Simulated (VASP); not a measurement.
# Ta3Cd2O8 (C2/m) in VASP: further runs

Runs on Ta3Cd2O8. Level: PBE. Tasks: single point.

Program: VASP 6.6.1. These are calculated values, not measurements. Logs are shortened: lines on timing, memory, paths and dates and some standing lists are left out, and cuts for length are marked.

### Step 1. The cell of the first run

It takes space group C2/m (No. 12, monoclinic). Conventional cell: a = 12.142 Å, b = 6.128 Å, c = 5.276 Å, α = 90.00°, β = 109.91°, γ = 90.00°. Ta (site symmetry 2) has 6 O at 2.01 to 2.24 Å and 1 Ta at 2.68 Å within 2.7 Å. Within 2.6 Å of Ta (site symmetry 2/m) lie 6 O at 1.99 to 2.03 Å. Within 2.7 Å of O (site symmetry m) lie 3 Ta at 1.99 to 2.24 Å and 1 Cd at 2.59 Å and 2 O at 2.67 Å. Within 2.8 Å of O (site symmetry 1) lie 2 Ta at 2.01 to 2.03 Å and 2 Cd at 2.43 to 2.67 Å and 2 O at 2.67 to 2.76 Å. Within 2.7 Å of O (site symmetry m) lie 2 Ta at 2.01 Å and 1 Cd at 2.26 Å. Cd (site symmetry m) has 6 O at 2.26 to 2.67 Å within 3.0 Å.

### Step 2. Single point, PBE

File INCAR:

```
ALGO = Normal
EDIFF = 1E-6
ENCUT = 700
GGA = PE
GGA_COMPAT = F
ISIF = 2
ISMEAR = 1
LASPH = T
LCHARG = F
LREAL = F
LWAVE = F
NBANDS = 76
NELM = 120
PREC = Accurate
SIGMA = 0.0548
```

File KPOINTS:

```
k-points
0
Gamma
  4 4 4
```

File POSCAR:

```
Ta3Cd2O8
1.0
    0.0000002755      6.1282176427      0.0000000976
    6.0711338065     -3.0641090948      0.0323776112
    1.8229784841     -0.0000000031     -4.9514760502
Ta O Cd
3 8 2
Direct
    0.2811811346      0.0000000000      0.0000000000
    0.7188188654      0.0000000000      0.0000000000
    0.0000000000      0.0000000000      0.5000000000
    0.0934004896      0.1868009792      0.1081393101
    0.9065995104      0.8131990208      0.8918606899
    0.3227100617      0.1951595926      0.6127217644
    0.1275504691      0.8048404074      0.3872782356
    0.6772899383      0.8048404074      0.3872782356
    0.8724495309      0.1951595926      0.6127217644
    0.6108771123      0.2217542245      0.0649142078
    0.3891228877      0.7782457755      0.9350857922
    0.7243929094      0.4487858189      0.3270113022
    0.2756070906      0.5512141811      0.6729886978
```

Potentials or basis: VASP PAW PBE potentials, release 64 (Ta_sv_GW, O, Cd_sv_GW).

Command:

```sh
cat potpaw_PBE.64/Ta_sv_GW/POTCAR potpaw_PBE.64/O/POTCAR potpaw_PBE.64/Cd_sv_GW/POTCAR > POTCAR
mpirun -np 1 vasp_std > vasp.out
```

OUTCAR:

```text
EDIFF = 1E-6
   ENCUT = 700
   GGA = PE
   ISIF = 2
   ISMEAR = 1
   LASPH = T
   LREAL = F
   NELM = 120
   PREC = Accurate

 ion  position               nearest neighbor table
   1  0.281  0.000  0.000-  11 2.01  10 2.01   6 2.01   7 2.01   5 2.24   4 2.24   2 2.68   3 3.15
                             3 3.15
   2  0.719  0.000  0.000-  10 2.01  11 2.01   8 2.01   9 2.01   4 2.24   5 2.24   1 2.68   3 3.15
                             3 3.15
   3  0.000  0.000  0.500-   4 1.99   5 1.99   6 2.03   8 2.03   7 2.03   9 2.03   1 3.15   2 3.15
                             1 3.15   2 3.15
   4  0.093  0.187  0.108-   3 1.99   2 2.24   1 2.24
   5  0.907  0.813  0.892-   3 1.99   1 2.24   2 2.24
   6  0.323  0.195  0.613-   1 2.01   3 2.03
   7  0.128  0.805  0.387-   1 2.01   3 2.03
   8  0.677  0.805  0.387-   2 2.01   3 2.03
   9  0.872  0.195  0.613-   2 2.01   3 2.03
  10  0.611  0.222  0.065-   2 2.01   1 2.01  12 2.26
  11  0.389  0.778  0.935-   1 2.01   2 2.01  13 2.26
  12  0.724  0.449  0.327-  10 2.26
  13  0.276  0.551  0.673-  11 2.26

  LATTYP: Found a base centered monoclinic cell.
 ALAT       =    12.1424405589
 B/A-ratio  =     0.5046940615
 C/A-ratio  =     0.4345417221
 COS(beta)  =    -0.3404873547

  Lattice vectors:

 A1 = (  -6.0711340820,  -3.0641085479,  -0.0323777088)
 A2 = (  -6.0711338065,   3.0641090948,  -0.0323776112)
 A3 = (   1.8229784841,  -0.0000000031,  -4.9514760502)

Analysis of symmetry for initial positions (statically):
=====================================================================
 Subroutine PRICEL returns:
 Original cell was already a primitive cell.

 Routine SETGRP: Setting up the symmetry group for a
 base centered monoclinic supercell.

 Subroutine GETGRP returns: Found  4 space group operations
 (whereof  4 operations were pure point group operations)
 out of a pool of  4 trial point group operations.

The static configuration has the point symmetry C_2h.

Analysis of symmetry for dynamics (positions and initial velocities):
=====================================================================
 Subroutine PRICEL returns:
 Original cell was already a primitive cell.

 Routine SETGRP: Setting up the symmetry group for a
 base centered monoclinic supercell.

 Subroutine GETGRP returns: Found  4 space group operations
 (whereof  4 operations were pure point group operations)
 out of a pool of  4 trial point group operations.

The dynamic configuration has the point symmetry C_2h.

 Subroutine INISYM returns: Found  4 space group operations
 (whereof  4 operations are pure point group operations),
 and found     1 'primitive' translations

----------------------------------------------------------------------------------------

                                     Primitive cell

  volume of cell :     184.5825

  direct lattice vectors                    reciprocal lattice vectors
     0.000000275  6.128217643  0.000000098     0.082195557  0.163179579  0.030261831
     6.071133806 -3.064109095  0.032377611     0.164391100 -0.000000008  0.060523657
     1.822978484 -0.000000003 -4.951476050     0.001074952  0.000000003 -0.201564215

  length of vectors
     6.128217643  6.800623394  5.276397031     0.185201142  0.175178614  0.201567082

  position of ions in fractional coordinates (direct lattice)
     0.281181135  1.000000000  0.000000000
     0.718818865  1.000000000  0.000000000
     0.000000000  1.000000000  0.500000000
     0.093400490  0.186800979  0.108139310
     0.906599510  0.813199021  0.891860690
     0.322710062  0.195159593  0.612721764
     0.127550469  0.804840407  0.387278236
     0.677289938  0.804840407  0.387278236
     0.872449531  0.195159593  0.612721764
     0.610877112  0.221754225  0.064914208
     0.389122888  0.778245775  0.935085792
     0.724392909  0.448785819  0.327011302
     0.275607091  0.551214181  0.672988698

  ion indices of the primitive-cell ions
   primitive index   ion index
                 1           1
                 2           2
                 3           3
                 4           4
                 5           5
                 6           6
                 7           7
                 8           8
                 9           9
                10          10
                11          11
                12          12
                13          13

----------------------------------------------------------------------------------------

 KPOINTS: k-points

Automatic generation of k-mesh.
 Grid dimensions read from file:
 generate k-points for:    4    4    4

 Generating k-lattice:

  Cartesian coordinates                     Fractional coordinates (reciprocal lattice)
     0.020548889  0.040794895  0.007565458     0.250000000  0.000000000  0.000000000
     0.041097775 -0.000000002  0.015130914    -0.000000000  0.250000000 -0.000000000
     0.000268738  0.000000001 -0.050391054     0.000000000  0.000000000  0.250000000

  Length of vectors
     0.046300286  0.043794653  0.050391770

  Shift w.r.t. Gamma in fractional coordinates (k-lattice)
     0.000000000  0.000000000  0.000000000

 Subroutine IBZKPT returns following result:
 ===========================================

 Found     24 irreducible k-points:

 Following reciprocal coordinates:
            Coordinates               Weight
  0.000000  0.000000  0.000000      1.000000
  0.250000  0.000000  0.000000      4.000000
  0.500000  0.000000  0.000000      2.000000
  0.000000  0.250000  0.000000      2.000000
  0.250000  0.250000  0.000000      4.000000
  0.500000  0.250000  0.000000      2.000000
[... 16 lines left out ...]
  0.500000  0.250000  0.500000      2.000000
 -0.000000  0.500000  0.500000      1.000000
   k-points           NKPTS =     24   k-points in BZ     NKDIM =     24   number of bands    NBANDS=     76
   number of dos      NEDOS =    301   number of ions     NIONS =     13
   total plane-waves  NPLWV = 155520
   dimension x,y,z NGX =    54 NGY =   60 NGZ =   48
   dimension x,y,z NGXF=   108 NGYF=  120 NGZF=   96
   ions per type =               3   8   2
   NGX,Y,Z   is equivalent  to a cutoff of  14.65, 14.67, 15.12 a.u.
   NGXF,Y,Z  is equivalent  to a cutoff of  29.30, 29.33, 30.25 a.u.
 SYSTEM =  unknown system
   PREC   = accura    normal or accurate (medium, high low for compatibility)
   ISTART =      0    job   : 0-new  1-cont  2-samecut
   ICHARG =      2    charge: 1-file 2-atom 10-const
   ISPIN  =      1    spin polarized calculation?
   LNONCOLLINEAR =      F non collinear calculations
   LSORBIT =      F    spin-orbit coupling
   LASPH  =      T    aspherical Exc in radial PAW
   ENCUT  =  700.0 eV  51.45 Ry    7.17 a.u.  13.22 14.67 11.38*2*pi/ulx,y,z
   NELM   =    120;   NELMIN=  2; NELMDL= -5     # of ELM steps
   EDIFF  = 0.1E-05   stopping-criterion for ELM
   LREAL  =      F    real-space projection
   EDIFFG = 0.1E-04   stopping-criterion for IOM
   NSW    =      0    number of steps for IOM
   IBRION =     -1    ionic relax: 0-MD 1-quasi-New 2-CG
   NFREE  =      0    steps in history (QN), initial steepest desc. (CG)
   ISIF   =      2    stress and relaxation
   ISYM   =      2    0-nonsym 1-usesym 2-fastsym
   POTIM  = 0.5000    time-step for ionic-motion
   TEBEG  =    0.0;   TEEND  =   0.0 temperature during run
   PSTRESS=    0.0 pullay stress
   NELECT =     127.0000    total number of electrons
   NUPDOWN=      -1.0000    fix difference up-down
   EMIN   =  10.00;   EMAX   =-10.00  energy-range for DOS
   EFERMI =   0.00;   METHOD = LEGACY
   ISMEAR =     1;   SIGMA  =   0.05  broadening in eV -4-tet -1-fermi 0-gaus
   EFERMI_NEDOS =   21; number of points for ismear=-14 and -15
   IALGO  =     38    algorithm
   IMIX   =      4    mixing-type and parameters
     AMIX     =   0.40;   BMIX     =  1.00
     AMIX_MAG =   1.60;   BMIX_MAG =  1.00
  volume/ion in A,a.u.               =      14.20        95.82
  Fermi-wavevector in a.u.,A,eV,Ry     =   1.445260  2.731145 28.419516  2.088776
  Thomas-Fermi vector in A             =   2.563462
   LORBIT       =      0    0 simple, 1 ext, 2 COOP (PROOUT), +10 PAW based schemes
   GGA     = PE    functional components
   LHFCALC =     F    Hartree Fock is set to
   AEXX    =    0.0000 exact exchange contribution
   IVDW    =     0    specifies the selected vdW correction
   LEPSILON=     F    determine dielectric tensor
   LRPA    =     F    only Hartree local field effects (RPA)
 non-spin polarized calculation
 Methfessel and Paxton  Order N= 1 SIGMA  =   0.05
  energy-cutoff  :      700.00
  volume of cell :      184.58
 maximum number of plane-waves:      7785
 NGX is ok and might be reduce to    54

 number of electron     126.9999994 magnetization

 Free energy of the ion-electron system (eV)
  ---------------------------------------------------
  ext. energy  EPLUGINS =         0.00000000
  ---------------------------------------------------
  free energy    TOTEN  =      -111.54339266 eV

  energy without entropy =     -111.54338108  energy(sigma->0) =     -111.54338880

 E-fermi :   6.3855     XC(G=0): -10.6633

 val. band max:        6.3506978338   @ k =  -0.2500  -0.0000   0.2500
 cond. band min:       6.3990426454   @ k =   0.2500   0.2500   0.5000
 fundamental gap:      0.0483448116
 Fermi energy:         6.3854736344

 k-point     1 :       0.0000    0.0000    0.0000
  band No.  band energies     occupation
      1     -96.5426      2.00000
      2     -96.5426      2.00000
      3     -64.1502      2.00000
      4     -63.2413      2.00000
      5     -63.1824      2.00000
      6     -57.6476      2.00000
[... 67 lines left out ...]
     74      10.2367      0.00000
     75      10.4307      0.00000
[... 1792 lines left out ...]
     74      10.5217      0.00000
     75      10.6566      0.00000
 [bands above 75 left out]

------------------------ aborting loop because EDIFF is reached ----------------------------------------

  FORCE on cell =-STRESS in cart. coord.  units (eV):
  Direction    XX          YY          ZZ          XY          YZ          ZX
  --------------------------------------------------------------------------------------
  -------------------------------------------------------------------------------------
  Total       -0.1243655     -0.1272290     -0.0038857      0.0000000      0.0000000     -0.0481863
  in kB       -1.0794932     -1.1043488     -0.0337279      0.0000000      0.0000000     -0.4182572
  external PRESSURE =      -0.7391900 kB  Pullay stress =       0.0000000 kB

 VOLUME and BASIS-vectors are now :
 -----------------------------------------------------------------------------
  energy-cutoff  :      700.00
  volume of cell :      184.58
      direct lattice vectors                 reciprocal lattice vectors
     0.000000275  6.128217643  0.000000098     0.082195557  0.163179579  0.030261831
     6.071133806 -3.064109095  0.032377611     0.164391100 -0.000000008  0.060523657
     1.822978484 -0.000000003 -4.951476050     0.001074952  0.000000003 -0.201564215

 POSITION                                       TOTAL-FORCE (eV/Angst)
 -----------------------------------------------------------------------------------
      0.00000      1.72314      0.00000        -0.000000     -0.025566     -0.000000
      0.00000      4.40508      0.00000         0.000000      0.025566      0.000000
      0.91149     -0.00000     -2.47574        -0.000000     -0.000000     -0.000000
      1.33123     -0.00000     -0.52940         0.011158     -0.000000      0.033298
      6.56288      3.06411     -4.38970        -0.011158      0.000000     -0.033298
      2.30182      1.37965     -3.02756         0.026467      0.016472      0.024891
      5.59229     -1.68446     -1.89154        -0.026467      0.016472     -0.024891
      5.59229      1.68446     -1.89154        -0.026467     -0.016472     -0.024891
      2.30182      4.74857     -3.02756         0.026467     -0.016472      0.024891
      1.46464      3.06411     -0.31424         0.062034     -0.000000     -0.019642
      6.42948     -0.00000     -4.60486        -0.062034      0.000000      0.019642
      3.32077      3.06411     -1.60466        -0.003642      0.000000      0.002571
      4.57334     -0.00000     -3.31444         0.003642     -0.000000     -0.002571
 -----------------------------------------------------------------------------------
    total drift:                               -0.000000      0.000000     -0.000000

  FREE ENERGIE OF THE ION-ELECTRON SYSTEM (eV)
  ---------------------------------------------------
  free  energy   TOTEN  =      -111.5433926562 eV

  energy  without entropy=     -111.5433810782  energy(sigma->0) =     -111.54338880
```

Wall time 22 min (1 thread of Intel Xeon Platinum 8259CL at 2.50GHz (Skylake/Cascade Lake), shared host); peak memory 0.71 GiB.

What came out:

```
Free energy            : -111.5434 eV
Pressure               : -0.1 GPa
Largest force          : 0.065 eV/Å
Band gap on the k mesh : zero (an odd number of electrons rules out a gap without spin polarisation)
```

Forces in eV/Å, atoms in the order of the input:
```
Ta   0.000 -0.026  0.000
Ta   0.000  0.026  0.000
Ta   0.000  0.000  0.000
O    0.011  0.000  0.033
O   -0.011  0.000 -0.033
O    0.026  0.016  0.025
O   -0.026  0.016 -0.025
O   -0.026 -0.016 -0.025
O    0.026 -0.016  0.025
O    0.062  0.000 -0.020
O   -0.062  0.000  0.020
Cd  -0.004  0.000  0.003
Cd   0.004  0.000 -0.003
```

Caveat: spin-orbit coupling is left out, which moves the levels of the heavy elements; an odd number of electrons without spin polarisation forces a metal; a magnetic or distorted state may lie lower.

### Step 3. Single point, PBE

INCAR is that of step 2.

KPOINTS is that of step 2.

POSCAR is that of step 2.

Potentials or basis: VASP PAW PBE potentials, release 64 (Ta_sv_GW, O, Cd_sv_GW).

Command:

```sh
cat potpaw_PBE.64/Ta_sv_GW/POTCAR potpaw_PBE.64/O/POTCAR potpaw_PBE.64/Cd_sv_GW/POTCAR > POTCAR
mpirun -np 1 vasp_std > vasp.out
```

It took 14 min on 1 thread of AMD EPYC 9R45 (Zen 5), shared host; peak memory 0.68 GiB.

The run converged. Its results:

```yaml
Free_energy: -111.5434 eV
Pressure: -0.1 GPa
Largest_force: 0.065 eV/Å
Band_gap_on_the_k_mesh: zero (an odd number of electrons rules out a gap without spin polarisation)
```

Forces on the atoms (eV/Å):
```
Ta   0.000 -0.026  0.000
Ta   0.000  0.026  0.000
Ta   0.000  0.000  0.000
O    0.011  0.000  0.033
O   -0.011  0.000 -0.033
O    0.026  0.016  0.025
O   -0.026  0.016 -0.025
O   -0.026 -0.016 -0.025
O    0.026 -0.016  0.025
O    0.062  0.000 -0.020
O   -0.062  0.000  0.020
Cd  -0.004  0.000  0.003
Cd   0.004  0.000 -0.003
```

Stress tensor (GPa, compression positive):
```
-0.11  0.00 -0.04
 0.00 -0.11  0.00
-0.04  0.00  0.00
```

Levels at points of the mesh, in eV from the Fermi level:
```csv
k point,band 61,band 62,band 63,band 64,band 65,band 66,band 67,band 68
"(0.00, 0.00, 0.00)",-3.85,-3.77,-0.89,-0.49,0.84,1.01,1.21,1.38
"(0.50, 0.00, 0.00)",-3.82,-3.82,-0.37,-0.05,1.05,1.10,1.15,1.34
"(0.00, 0.50, 0.00)",-3.83,-3.80,-0.73,0.72,0.85,1.30,1.30,1.35
"(0.00, 0.00, 0.50)",-3.77,-3.66,-0.34,-0.34,0.27,1.08,1.08,1.46
"(0.50, 0.00, 0.50)",-3.93,-3.66,-0.32,0.11,0.24,0.82,1.24,1.32
"(0.00, 0.50, 0.50)",-4.05,-3.98,-0.49,-0.07,0.24,0.46,0.46,1.71
```

Caveat: spin-orbit coupling is left out, which moves the levels of the heavy elements; an odd number of electrons without spin polarisation forces a metal; a magnetic or distorted state may lie lower.

The gap in the log of VASP goes by the Fermi energy; the results here count the filled bands.